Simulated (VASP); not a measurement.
Wanted: the native input for a VASP 6.6.1 run.

| Item | Value |
| --- | --- |
| Task | single point |
| Functional | PBE |
| Potentials or basis | VASP PAW PBE potentials, release 64 (Sn_d, Se) |
| Cutoff | 520 eV |
| k mesh | 4 × 4 × 4 |
| Occupations | fermi-dirac, width 0.039 eV |
| Spin | no spin polarisation |
| Dipole correction | no |
| Further INCAR settings | ALGO = Normal; EDIFF = 1e-07; NBANDS = 20 |

The structure of SnSe2 lies in POSCAR:

```
SnSe2
1.0
    1.8950116506      1.0940854866      6.0269119705
   -1.8950116506      1.0940854866      6.0269119705
    0.0000000000     -2.1881709732      6.0269119705
Sn Se
1 2
Direct
   -0.0008735247     -0.0048370887      0.0004593338
    0.4589314177      0.4444671267      0.3878605678
    0.2317024525      0.2067469331      0.2634931715
```

The input as run:

INCAR

```
PREC     = Accurate       # precision mode
ENCUT    = 520            # plane-wave cutoff, eV
EDIFF    = 1E-7           # SCF threshold, eV
ISMEAR   = -1             # smearing method
SIGMA    = 0.039          # smearing width, eV
LREAL    = F              # projectors in reciprocal space
LASPH    = T              # aspherical terms in the spheres
NELM     = 60             # most SCF steps
ALGO     = Normal         # electronic algorithm
ISIF     = 2              # what is computed and relaxed
LWAVE    = F              # write WAVECAR
LCHARG   = F              # write CHGCAR
GGA      = PE             # functional
NBANDS   = 20             # bands
```

KPOINTS

```
Automatic mesh
0
Gamma
  4 4 4
```

Potentials or basis: VASP PAW PBE potentials, release 64 (Sn_d, Se).

The run is started by

```bash
$ cat potpaw_PBE.64/Sn_d/POTCAR potpaw_PBE.64/Se/POTCAR > POTCAR
$ mpirun -np 1 vasp_std > vasp.out
```

It gave:

| Property | Result |
| --- | --- |
| Pressure | 1.8 GPa |
| Largest force | 0.375 eV/Å |
| Band gap on the k mesh | zero (bands 13 and 14 overlap by 0.38 eV) |

Caveat: the k points lie up to 0.49 Å⁻¹ apart; the atoms stand as in a frame of molecular dynamics; semilocal functionals underestimate gaps, and a narrow one can read as zero; spin-orbit coupling is left out, which moves the levels of the heavy elements.

It took 3.8 min on 1 thread of Intel Xeon 8259CL (shared host), peak memory 0.33 GiB.
